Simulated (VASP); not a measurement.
Pt, 3 atoms in the cell. The cell holds a sublattice, 3 atoms: a = 4.000 Å, b = 4.000 Å, c = 4.000 Å, α = 90.00°, β = 90.00°, γ = 90.00°. 

- Program: VASP 6.6.1
- Task: single point
- Functional: PBE
- Potentials or basis: VASP PAW PBE potentials, release 64 (Pt)
- Cutoff: 400 eV
- k mesh: 8 × 8 × 8
- Occupations: gaussian, width 0.1 eV
- Spin: no spin polarisation
- Dipole correction: no
- Further INCAR settings: ALGO = Normal; EDIFF = 1e-06; NBANDS = 22

Potentials or basis: VASP PAW PBE potentials, release 64 (Pt).

Command:

```sh
$ cat potpaw_PBE.64/Pt/POTCAR > POTCAR
$ mpirun -np 1 vasp_std > vasp.out
```

Hardware: 1 thread of AMD EPYC 9R45 96-Core Processor (Zen 5) (shared host).

Question: Estimate the wall time of this run.

Answer: Wall time 10 s on 1 thread of AMD EPYC 9R45 96-Core Processor (Zen 5), with other jobs on the host, peak memory 0.13 GiB. Counts: scf iterations 11, k points 35.
